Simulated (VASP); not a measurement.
Here is a VASP 6.6.1 calculation.

POSCAR

```
PbO
1.0
    0.0000000000      2.7987768025      2.7987768025
    2.7987768025      0.0000000000      2.7987768025
    2.7987768025      2.7987768025      0.0000000000
Pb O
1 1
Direct
    0.0000000000      0.0000000000      0.0000000000
    0.2500000000      0.2500000000      0.2500000000
```

INCAR.step1

```
  PREC = Accurate
  ENCUT = 660
  ISMEAR = 0
  SIGMA = 0.01
  LREAL = False
  LASPH = True
  NELM = 120
  NBANDS = 17
  GGA = PE
  ALGO = Normal
  EDIFF = 1E-5
  LWAVE = True
  LCHARG = False
  GGA_COMPAT = False
```

INCAR.step2

```
  PREC = Accurate
  ENCUT = 660
  EDIFF = 1E-6
  ISMEAR = 0
  SIGMA = 0.01
  LREAL = False
  LASPH = True
  NELM = 120
  ALGO = Normal
  ISIF = 2
  LWAVE = False
  LCHARG = True
  METAGGA = R2SCAN
  LMIXTAU = True
  LELF = True
  LVHAR = True
  NBANDS = 17
  ISTART = 1
  GGA_COMPAT = False
```

File KPOINTS:

```
Automatic mesh
0
Gamma
  4 4 4
```

Potentials or basis: VASP PAW PBE potentials, release 64 (Pb_d, O).

Launch:

```console
$ cat potpaw_PBE.64/Pb_d/POTCAR potpaw_PBE.64/O/POTCAR > POTCAR
$ cp INCAR.step1 INCAR
$ mpirun -np 1 vasp_std > vasp.out
$ cp INCAR.step2 INCAR
$ mpirun -np 1 vasp_std > vasp.out
```

(1) What does it give for the band gap on the k mesh?

(2) Predict the pressure.

Results:

(1) 0.61 eV, indirect (least direct gap 0.79 eV).

(2) 0.3 GPa.

Caveat: the k points lie up to 0.49 Å⁻¹ apart; the PAW data sets were made with another functional, which shifts forces and pressure a little; spin-orbit coupling is left out, which moves the levels of the heavy elements.

The r2SCAN single point behind this (2 atoms in its input) took 67 s on one MPI rank of Intel Xeon Platinum 8375C (Ice Lake). The host was shared, so the time is rough.
